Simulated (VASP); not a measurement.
# Al9O in VASP: notebook, part 2 of 2

VASP 6.6.1. Earlier steps stand in the parts before.

## (3) Single point, PBE, collinear spin, ferromagnetic start

INCAR

```
ALGO = Normal
DIPOL = 0.5 0.5 0.406
EDIFF = 1E-6
ENCUT = 520
GGA = PE
GGA_COMPAT = F
IDIPOL = 3
ISIF = 2
ISMEAR = 0
ISPIN = 2
LASPH = T
LCHARG = F
LDIPOL = T
LORBIT = 11
LREAL = F
LWAVE = F
MAGMOM = 0 0 0 0 0 0 0 0 0 2
NBANDS = 32
NELM = 200
NELMDL = -8
PREC = Accurate
SIGMA = 0.1
```

KPOINTS

```
k-points
0
Gamma
  9 9 1
```

POSCAR

```
Al9O
1.0
    2.8535431553      0.0000000000      0.0000000000
   -1.4267715776      2.4712408633      0.0000000000
    0.0000000000      0.0000000000     35.7605581613
Al O
9 1
Direct
    0.3333333333      0.6666666667      0.1118550774
    0.0000000000      0.0000000000      0.1774403133
    0.6666666667      0.3333333333      0.2430255492
    0.0000000000      0.0000000000      0.3086107852
    0.3333333333      0.6666666667      0.3736276285
    0.0000000000      0.0000000000      0.4386134276
    0.6666666667      0.3333333333      0.5047341701
    0.0000000000      0.0000000000      0.5701287275
    0.3333333333      0.6666666667      0.6364709985
    0.6666666667      0.3333333333      0.6932374503
```

Potentials or basis: VASP PAW PBE potentials, release 64 (Al, O).

The run is started by

```sh
$ cat potpaw_PBE.64/Al/POTCAR potpaw_PBE.64/O/POTCAR > POTCAR
$ mpirun -np 1 vasp_std > vasp.out
```

OUTCAR:

```text
EDIFF = 1E-6
   ENCUT = 520
   GGA = PE
   ISIF = 2
   ISMEAR = 0
   ISPIN = 2
   LASPH = T
   LORBIT = 11
   LREAL = F
   NELM = 200
   NELMDL = -8
   PREC = Accurate

 ion  position               nearest neighbor table
   1  0.333  0.667  0.112-   2 2.87   2 2.87   2 2.87
   2  0.000  0.000  0.177-   3 2.87   1 2.87   3 2.87   1 2.87   3 2.87   1 2.87
   3  0.667  0.333  0.243-   2 2.87   2 2.87   2 2.87   4 2.87   4 2.87   4 2.87
   4  0.000  0.000  0.309-   5 2.85   5 2.85   5 2.85   3 2.87   3 2.87   3 2.87
   5  0.333  0.667  0.374-   6 2.85   6 2.85   6 2.85   4 2.85   4 2.85   4 2.85
   6  0.000  0.000  0.439-   5 2.85   5 2.85   5 2.85   7 2.88   7 2.88   7 2.88
   7  0.667  0.333  0.505-   8 2.86   8 2.86   8 2.86   6 2.88   6 2.88   6 2.88
   8  0.000  0.000  0.570-   7 2.86   7 2.86   7 2.86   9 2.89   9 2.89   9 2.89
   9  0.333  0.667  0.636-  10 2.61  10 2.61  10 2.61   8 2.89   8 2.89   8 2.89
  10  0.667  0.333  0.693-   9 2.61   9 2.61   9 2.61

  LATTYP: Found a hexagonal cell.
 ALAT       =     2.8535431553
 C/A-ratio  =    12.5319843490

  Lattice vectors:

 A1 = (   2.8535431553,   0.0000000000,   0.0000000000)
 A2 = (  -1.4267715776,   2.4712408633,   0.0000000000)
 A3 = (   0.0000000000,   0.0000000000,  35.7605581613)

Analysis of symmetry for initial positions (statically):
=====================================================================
 Subroutine PRICEL returns:
 Original cell was already a primitive cell.

 Routine SETGRP: Setting up the symmetry group for a
 hexagonal supercell.

 Subroutine GETGRP returns: Found  6 space group operations
 (whereof  6 operations were pure point group operations)
 out of a pool of 24 trial point group operations.

The static configuration has the point symmetry C_3v.

Analysis of symmetry for dynamics (positions and initial velocities):
[... 932 lines left out ...]
     27       4.1225      0.00000
     28       4.1482      0.00000
 [bands above 28 left out]

------------------------ aborting loop because EDIFF is reached ----------------------------------------

 vacuum level on the upper side and lower side of the slab       (xc-potential included)         2.199        -2.181

  FORCE on cell =-STRESS in cart. coord.  units (eV):
  Direction    XX          YY          ZZ          XY          YZ          ZX
  --------------------------------------------------------------------------------------
  -------------------------------------------------------------------------------------
  Total       -2.3216691     -2.3216691     -5.1440166     -0.0000000      0.0000000     -0.0000000
  in kB      -14.7505120    -14.7505120    -32.6820385     -0.0000000      0.0000000     -0.0000000
  external PRESSURE =     -20.7276875 kB  Pullay stress =       0.0000000 kB

 VOLUME and BASIS-vectors are now :
 -----------------------------------------------------------------------------
  energy-cutoff  :      520.00
  volume of cell :      252.18
      direct lattice vectors                 reciprocal lattice vectors
     2.853543155  0.000000000  0.000000000     0.350441520  0.202327506  0.000000000
    -1.426771578  2.471240863  0.000000000     0.000000000  0.404655012  0.000000000
     0.000000000  0.000000000 35.760558161     0.000000000  0.000000000  0.027963769

 POSITION                                       TOTAL-FORCE (eV/Angst)
 -----------------------------------------------------------------------------------
     -0.00000      1.64749      4.00000        -0.000000     -0.000000     -0.094556
      0.00000      0.00000      6.34536        -0.000000     -0.000000      0.026262
      1.42677      0.82375      8.69073        -0.000000     -0.000000      0.000028
      0.00000      0.00000     11.03609        -0.000000     -0.000000     -0.052700
     -0.00000      1.64749     13.36113        -0.000000     -0.000000      0.061548
      0.00000      0.00000     15.68506        -0.000000     -0.000000      0.172543
      1.42677      0.82375     18.04958         0.000000     -0.000000     -0.230515
      0.00000      0.00000     20.38812        -0.000000     -0.000000      0.256093
     -0.00000      1.64749     22.76056        -0.000000     -0.000000      2.700120
      1.42677      0.82375     24.79056         0.000000      0.000000     -2.838822
 -----------------------------------------------------------------------------------
    total drift:                               -0.000000      0.000000      0.000203

  FREE ENERGIE OF THE ION-ELECTRON SYSTEM (eV)
  ---------------------------------------------------
  free  energy   TOTEN  =       -37.0046242074 eV

  energy  without entropy=      -36.9793079293  energy(sigma->0) =      -36.99196607

 vacuum level on the upper side and lower side of the slab        10.853         6.402

 total charge

# of ion       s       p       d       tot
------------------------------------------
    1        0.454   0.307   0.000   0.760
    2        0.433   0.335   0.000   0.767
    3        0.432   0.339   0.000   0.770
    4        0.432   0.332   0.000   0.764
    5        0.429   0.343   0.000   0.772
    6        0.432   0.334   0.000   0.766
    7        0.429   0.337   0.000   0.766
    8        0.428   0.333   0.000   0.761
    9        0.409   0.285   0.000   0.694
   10        1.622   3.008   0.000   4.630
--------------------------------------------------
tot          5.499   5.951   0.000  11.450

 magnetization (x)

# of ion       s       p       d       tot
------------------------------------------
    1        0.003   0.005   0.000   0.009
    2        0.002   0.006   0.000   0.008
    3        0.004   0.002   0.000   0.006
    4        0.001   0.003   0.000   0.004
    5        0.002   0.002   0.000   0.003
    6        0.000   0.001   0.000   0.001
    7        0.001   0.005   0.000   0.006
    8        0.002  -0.002   0.000   0.000
    9       -0.000  -0.011   0.000  -0.011
   10        0.009   0.975   0.000   0.984
--------------------------------------------------
tot          0.024   0.986   0.000   1.010
```

OSZICAR:

```text
N       E                     dE             d eps       ncg     rms          rms(c)
DAV:   1     0.872606865925E+02    0.87261E+02   -0.10995E+04  1536   0.783E+02
DAV:   2    -0.262227348274E+02   -0.11348E+03   -0.10418E+03  2016   0.138E+02
DAV:   3    -0.377941422586E+02   -0.11571E+02   -0.10985E+02  2064   0.380E+01
[... 51 lines left out ...]
DAV:  55    -0.370046134129E+02   -0.76358E-05   -0.79659E-08  1248   0.101E-03    0.115E-03
DAV:  56    -0.370046193131E+02   -0.59002E-05   -0.90647E-08  1224   0.825E-04    0.691E-04
DAV:  57    -0.370046223371E+02   -0.30240E-05   -0.34412E-08  1208   0.544E-04    0.609E-04
DAV:  58    -0.370046239484E+02   -0.16114E-05   -0.54091E-08  1240   0.578E-04    0.466E-04
DAV:  59    -0.370046242074E+02   -0.25901E-06   -0.16008E-08  1168   0.389E-04
   1 F= -.37004624E+02 E0= -.36991966E+02  d E =-.253163E-01  mag=     1.2916
```

stdout:

```text
POSCAR found type information on POSCAR AlO
 POSCAR found :  2 types and      10 ions
 scaLAPACK will be used
 LDA part: xc-table for (Slater+PW92), standard interpolation
 POSCAR, INCAR and KPOINTS ok, starting setup
 FFT: planning ... GRIDC
 FFT: planning ... GRID_SOFT
 FFT: planning ... GRID
 WAVECAR not read
 entering main loop
```

Run time: 13 min. Hardware: 1 thread of Oxide Virtual Turin-like, shared host; peak memory 0.56 GiB.

Results:

* Free energy: -37.0046 eV
* Largest force: 2.839 eV/Å
* Net moment: 1.29 μB per cell
* Site moments: Al +0.01, +0.00, -0.01 (each value once); O +0.98 μB
* Valence electrons inside the program's atomic spheres: Al 0.76, 0.77, 0.69 (each value once); O 4.63

Forces in eV/Å, atoms in the order of the input:
```
Al   0.000  0.000 -0.095
Al   0.000  0.000  0.026
Al   0.000  0.000  0.000
Al   0.000  0.000 -0.053
Al   0.000  0.000  0.062
Al   0.000  0.000  0.173
Al   0.000  0.000 -0.231
Al   0.000  0.000  0.256
Al   0.000  0.000  2.700
O    0.000  0.000 -2.839
```

## (4) Single point, PBE, collinear spin, ferromagnetic start

INCAR

```
PREC = Accurate ; ENCUT = 520
EDIFF = 1E-6 ; ISMEAR = 0
SIGMA = 0.1 ; LREAL = False
LASPH = True ; NELM = 200
ALGO = Normal ; ISIF = 2
LWAVE = False ; LCHARG = False
ISPIN = 2 ; MAGMOM = 0 0 0 0 0 0 0 0 0 2
LORBIT = 11 ; LDIPOL = True
IDIPOL = 3 ; DIPOL = 0.5 0.5 0.408
GGA = PE ; NBANDS = 32
GGA_COMPAT = False ; NELMDL = -8
```

KPOINTS

```
regular mesh
0
Gamma
  9 9 1
```

POSCAR, as its differences from that of step 3:

```diff
@@ -17,2 +17,2 @@
     0.3333333333      0.6666666667      0.6364709985
-    0.6666666667      0.3333333333      0.6932374503
+    0.6666666667      0.3333333333      0.7184048427
```

Potentials or basis: VASP PAW PBE potentials, release 64 (Al, O).

The run is started by

```sh
$ cat potpaw_PBE.64/Al/POTCAR potpaw_PBE.64/O/POTCAR > POTCAR
$ mpirun -np 1 vasp_std > vasp.out
```

OUTCAR:

```text
PREC = Accurate
   ENCUT = 520
   EDIFF = 1E-6
   ISMEAR = 0
   LREAL = False
   LASPH = True
   NELM = 200
   ISIF = 2
   ISPIN = 2
   LORBIT = 11
   GGA = PE
   NELMDL = -8

 ion  position               nearest neighbor table
   1  0.333  0.667  0.112-   2 2.87   2 2.87   2 2.87
   2  0.000  0.000  0.177-   3 2.87   1 2.87   3 2.87   1 2.87   3 2.87   1 2.87
   3  0.667  0.333  0.243-   2 2.87   2 2.87   2 2.87   4 2.87   4 2.87   4 2.87
   4  0.000  0.000  0.309-   5 2.85   5 2.85   5 2.85   3 2.87   3 2.87   3 2.87
   5  0.333  0.667  0.374-   6 2.85   6 2.85   6 2.85   4 2.85   4 2.85   4 2.85
   6  0.000  0.000  0.439-   5 2.85   5 2.85   5 2.85   7 2.88   7 2.88   7 2.88
   7  0.667  0.333  0.505-   8 2.86   8 2.86   8 2.86   6 2.88   6 2.88   6 2.88
   8  0.000  0.000  0.570-   7 2.86   7 2.86   7 2.86   9 2.89   9 2.89   9 2.89
   9  0.333  0.667  0.636-   8 2.89   8 2.89   8 2.89
  10  0.667  0.333  0.718-

  LATTYP: Found a hexagonal cell.
 ALAT       =     2.8535431553
 C/A-ratio  =    12.5319843490

  Lattice vectors:

 A1 = (   2.8535431553,   0.0000000000,   0.0000000000)
 A2 = (  -1.4267715776,   2.4712408633,   0.0000000000)
 A3 = (   0.0000000000,   0.0000000000,  35.7605581613)
[... 970 lines left out ...]
    -1.426771578  2.471240863  0.000000000     0.000000000  0.404655012  0.000000000
     0.000000000  0.000000000 35.760558161     0.000000000  0.000000000  0.027963769

 POSITION                                       TOTAL-FORCE (eV/Angst)
 -----------------------------------------------------------------------------------
     -0.00000      1.64749      4.00000        -0.000000      0.000000     -0.121569
      0.00000      0.00000      6.34536         0.000000      0.000000      0.041894
      1.42677      0.82375      8.69073        -0.000000      0.000000      0.016869
      0.00000      0.00000     11.03609         0.000000      0.000000     -0.051994
     -0.00000      1.64749     13.36113        -0.000000      0.000000      0.006699
      0.00000      0.00000     15.68506         0.000000      0.000000      0.141618
      1.42677      0.82375     18.04958         0.000000      0.000000     -0.125531
      0.00000      0.00000     20.38812         0.000000      0.000000      0.012281
     -0.00000      1.64749     22.76056         0.000000      0.000000      0.764614
      1.42677      0.82375     25.69056         0.000000     -0.000000     -0.684881
 -----------------------------------------------------------------------------------
    total drift:                               -0.000000      0.000000     -0.000181

  FREE ENERGIE OF THE ION-ELECTRON SYSTEM (eV)
  ---------------------------------------------------
  free  energy   TOTEN  =       -35.5926351526 eV

  energy  without entropy=      -35.5649836369  energy(sigma->0) =      -35.57880939

 vacuum level on the upper side and lower side of the slab        10.414         6.559

 total charge

# of ion       s       p       d       tot
------------------------------------------
    1        0.454   0.307   0.000   0.761
    2        0.432   0.335   0.000   0.767
    3        0.432   0.338   0.000   0.770
    4        0.431   0.332   0.000   0.764
    5        0.429   0.342   0.000   0.771
    6        0.432   0.331   0.000   0.764
    7        0.431   0.338   0.000   0.769
    8        0.433   0.333   0.000   0.766
    9        0.447   0.291   0.000   0.738
   10        1.625   2.936   0.000   4.562
--------------------------------------------------
tot          5.547   5.884   0.000  11.430

 magnetization (x)

# of ion       s       p       d       tot
------------------------------------------
    1        0.001   0.002   0.000   0.003
    2        0.001   0.002   0.000   0.003
    3        0.002   0.001   0.000   0.002
    4        0.001   0.001   0.000   0.002
    5        0.001   0.000   0.000   0.001
    6       -0.000  -0.000   0.000  -0.000
    7        0.000   0.001   0.000   0.001
    8        0.001  -0.002   0.000  -0.000
    9        0.005  -0.003   0.000   0.002
   10        0.015   1.463   0.000   1.478
--------------------------------------------------
tot          0.026   1.466   0.000   1.492
```

Run time: 11 min. Hardware: 1 thread of Oxide Virtual Turin-like, shared host; peak memory 0.55 GiB.

What came out:

| Quantity | Value |
| --- | --- |
| Free energy | -35.5926 eV |
| Largest force | 0.765 eV/Å |
| Net moment | 1.81 μB per cell |
| Site moments | Al +0.00, -0.00 (each value once); O +1.48 μB |
| Valence electrons inside the program's atomic spheres | Al 0.76, 0.77, 0.74 (each value once); O 4.56 |

Forces on the atoms (eV/Å):
```
Al   0.000  0.000 -0.122
Al   0.000  0.000  0.042
Al   0.000  0.000  0.017
Al   0.000  0.000 -0.052
Al   0.000  0.000  0.007
Al   0.000  0.000  0.142
Al   0.000  0.000 -0.126
Al   0.000  0.000  0.012
Al   0.000  0.000  0.765
O    0.000  0.000 -0.685
```

## (5) Single point, PBE, collinear spin, ferromagnetic start

INCAR

```
SYSTEM = Al9O
PREC     = Accurate       ! precision mode
ENCUT    = 520            ! plane-wave cutoff, eV
EDIFF    = 1E-6           ! SCF threshold, eV
ISMEAR   = 0              ! smearing method
SIGMA    = 0.1            ! smearing width, eV
LREAL    = .FALSE.        ! projectors in reciprocal space
LASPH    = .TRUE.         ! aspherical terms in the spheres
NELM     = 200            ! most SCF steps
ALGO     = Normal         ! electronic algorithm
ISIF     = 2              ! what is computed and relaxed
LWAVE    = .FALSE.        ! write WAVECAR
LCHARG   = .FALSE.        ! write CHGCAR
ISPIN    = 2              ! spin polarisation
MAGMOM   = 0 0 0 0 0 0 0 0 0 2 ! initial moments
LORBIT   = 11             ! projections on sites
LDIPOL   = .TRUE.       
IDIPOL   = 3            
DIPOL    = 0.5 0.5 0.402
GGA      = PE             ! functional
NBANDS   = 32             ! bands
GGA_COMPAT= .FALSE.      
NELMDL   = -8
```

KPOINTS

```
Automatic mesh
0
G
  9 9 1
  0 0 0
```

POSCAR, as its differences from that of step 4:

```diff
@@ -17,2 +17,2 @@
     0.3333333333      0.6666666667      0.6364709985
-    0.6666666667      0.3333333333      0.7184048427
+    1.0000000000      0.0000000000      0.6602402025
```

The run is started by

```sh
$ cat potpaw_PBE.64/Al/POTCAR potpaw_PBE.64/O/POTCAR > POTCAR
$ mpirun -np 1 vasp_std > vasp.out
```

Run time: 14 min. Hardware: 1 thread of Oxide Virtual Turin-like, shared host; peak memory 0.54 GiB.

Results (log left out):

* Free energy: -42.2441 eV
* Largest force: 1.778 eV/Å
* Net moment: 0.00 μB per cell
* Valence electrons inside the program's atomic spheres: Al 0.76, 0.77 (each value once); O 5.09

Forces on the atoms (eV/Å):
```
Al   0.000  0.000 -0.072
Al   0.000  0.000  0.039
Al   0.000  0.000 -0.045
Al   0.000  0.000  0.031
Al   0.000  0.000  0.002
Al   0.000  0.000  0.127
Al   0.000  0.000 -0.170
Al   0.000  0.000  0.000
Al   0.000  0.000  1.778
O    0.000  0.000 -1.690
```

Levels at points of the mesh, in eV from the Fermi level:
Spin up:
```csv
k point,band 11,band 12,band 13,band 14,band 15,band 16,band 17,band 18,band 19,band 20
"(0.00, 0.00, 0.00)",-3.98,-3.68,-3.68,-2.61,-1.16,0.40,1.94,3.27,4.12,4.96
```
Spin down:
| k point | band 12 | band 13 | band 14 | band 15 | band 16 | band 17 | band 18 | band 19 |
| --- | --- | --- | --- | --- | --- | --- | --- | --- |
| (0.00, 0.00, 0.00) | -3.68 | -3.68 | -2.61 | -1.16 | 0.40 | 1.94 | 3.29 | 4.21 |

## (6) Summary

```tsv
cell	gap on the mesh (eV)	moment (μB)	largest force (eV/Å)
as given, atomic positions A	none	0.00	1.78
as given, atomic positions B	none	1.29	2.84
as given, atomic positions C	none	1.81	0.76
```

Alike in all rows: task single point; level PBE; potentials or basis VASP PAW PBE potentials, release 64 (Al, O); spin collinear, ferromagnetic start; k mesh 9 × 9 × 1; cutoff (eV) 520; smearing gaussian 0.1 eV.

Absolute energies hang on the potentials; compare differences alone.
